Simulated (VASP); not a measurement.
## Si2NF2: single point with PBE

Si2NF2:

```
CELL_PARAMETERS angstrom
3.19750 0.00000 0.00000
-1.59875 2.76912 0.00000
0.00000 0.00000 7.80734
ATOMIC_POSITIONS crystal
Si 0.33333 0.66667 0.34534
Si 0.66667 0.33333 0.65466
N 0.00000 0.00000 0.50000
F 0.33333 0.66667 0.84441
F 0.66667 0.33333 0.15559
```

The cell was generated, and may not be a known phase.

```
Program             : VASP 6.6.1
Task                : single point
Functional          : PBE
Potentials or basis : VASP PAW PBE potentials, release 64 (Si, N, F)
Cutoff              : 600 eV
k mesh              : 6 × 6 × 2
Occupations         : gaussian, width 0.1 eV
Spin                : collinear spin, ferromagnetic start
Starting moments    : [0.0, 0.0, 1.0, 1.0, 1.0] μB
```

```json
{"Pressure": "-8.6 GPa", "Largest force": "2.161 eV/Å", "Net moment": "0.36 μB per cell", "Site moments": "Si +0.06; N +0.07; F +0.04 μB", "Valence electrons inside the program's atomic spheres": "Si 1.41; N 3.58; F 5.97"}
```

Forces in eV/Å, atoms in the order of the input:
```
Si   0.000  0.000 -2.161
Si   0.000  0.000  2.161
N    0.000  0.000  0.000
F    0.000  0.000 -1.908
F    0.000  0.000  1.908
```

Stress tensor (GPa, compression positive):
```
 -7.51   0.00   0.00
  0.00  -7.51   0.00
  0.00   0.00 -10.87
```

Levels at points of the mesh, in eV from the Fermi level:
Spin up:
```
           k point  band 11  band 12  band 13  band 14  band 15  band 16  band 17  band 18
(0.00, 0.00, 0.00)    -3.56    -3.56    -2.70     0.48     0.63     3.77     3.77     5.75
(0.50, 0.00, 0.00)    -3.97    -3.89    -2.77     0.52     0.60     3.29     4.03     4.10
(0.00, 0.00, 0.50)    -3.60    -3.60    -2.10     0.06     0.88     3.77     3.77     5.50
(0.50, 0.00, 0.50)    -3.77    -3.75    -2.57     0.40     0.52     3.29     4.01     4.23
```
Spin down:
```tsv
k point	band 9	band 10	band 11	band 12	band 13	band 14	band 15	band 16	band 17	band 18
(0.00, 0.00, 0.00)	-3.64	-3.53	-3.47	-3.47	-2.59	0.70	0.73	3.85	3.85	5.84
(0.50, 0.00, 0.00)	-4.62	-4.05	-3.89	-3.81	-2.69	0.61	0.80	3.41	4.15	4.25
(0.00, 0.00, 0.50)	-3.56	-3.56	-3.51	-3.51	-2.00	0.27	0.99	3.85	3.85	5.57
(0.50, 0.00, 0.50)	-4.93	-4.04	-3.68	-3.67	-2.49	0.48	0.72	3.41	4.13	4.38
```

Run time: 51 s on 1 thread of Intel(R) Xeon(R) Processor (Emerald Rapids), on a shared host, peak memory 0.26 GiB.

Caveat: the k points lie up to 0.40 Å⁻¹ apart; a moment this small can come from the mesh or the smearing; forces of over 1 eV/Å act on the atoms, so gaps and moduli don't describe the material at rest.
